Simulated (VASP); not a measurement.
Wanted: the native input for a VASP 6.6.1 run.

| Item | Value |
| --- | --- |
| Task | relaxation of cell and atoms |
| Functional | PBE |
| Potentials or basis | VASP PAW PBE potentials, release 64 (Zr_sv, Hf_pv, Se) |
| Cutoff | 600 eV |
| k mesh | 8 × 8 × 6 |
| Occupations | gaussian, width 0.1 eV |
| Spin | no spin polarisation |
| Dipole correction | no |
| Further INCAR settings | ALGO = Normal; EDIFF = 1e-06; IBRION = 2; EDIFFG = -0.01; NSW = 100; ISIF = 3 |

The structure of HfZrSe4 lies in POSCAR:

```
HfZrSe4
1.0
    4.6371205690      0.0000000000      0.0000000000
    0.0000000000      4.6371205690      0.0000000000
    0.0000000000      0.0000000000      6.6149853065
Zr Hf Se
1 1 4
Direct
    0.5000000000      0.5000000000      0.5000000000
    0.0000000000      0.0000000000      0.0000000000
    0.5000000000      0.0000000000      0.7519695122
    0.0000000000      0.5000000000      0.2480304878
    0.5000000000      0.0000000000      0.2480304878
    0.0000000000      0.5000000000      0.7519695122
```

The cell was generated, and may not be a known phase.

The input as run:

INCAR

```
PREC = Accurate
ENCUT = 600
EDIFF = 1E-6
ISMEAR = 0
SIGMA = 0.1
LREAL = False
LASPH = True
NELM = 80
ALGO = Normal
ISIF = 3
LWAVE = False
LCHARG = False
GGA = PE
IBRION = 2
NSW = 100
EDIFFG = -0.01
```

KPOINTS

```
Automatic mesh
0
Gamma
  8 8 6
```

Potentials or basis: VASP PAW PBE potentials, release 64 (Zr_sv, Hf_pv, Se).

The run is started by

```sh
$ cat potpaw_PBE.64/Zr_sv/POTCAR potpaw_PBE.64/Hf_pv/POTCAR potpaw_PBE.64/Se/POTCAR > POTCAR
$ mpirun -np 1 vasp_std > vasp.out
```

It gave:

The energy gained by relaxing is 0.4 meV/atom and the ionic steps are 4. The pressure after relaxing is 0.0 GPa and the largest force after relaxing is 0.005 eV/Å. The band gap on the k mesh is zero (bands 23 and 24 overlap by 0.47 eV).

Caveat: spin-orbit coupling is left out, which moves the levels of the heavy elements.

Wall time 8.8 min on 1 thread of Intel(R) Xeon(R) Platinum 8488C (Sapphire Rapids), on a shared host, peak memory 0.51 GiB.
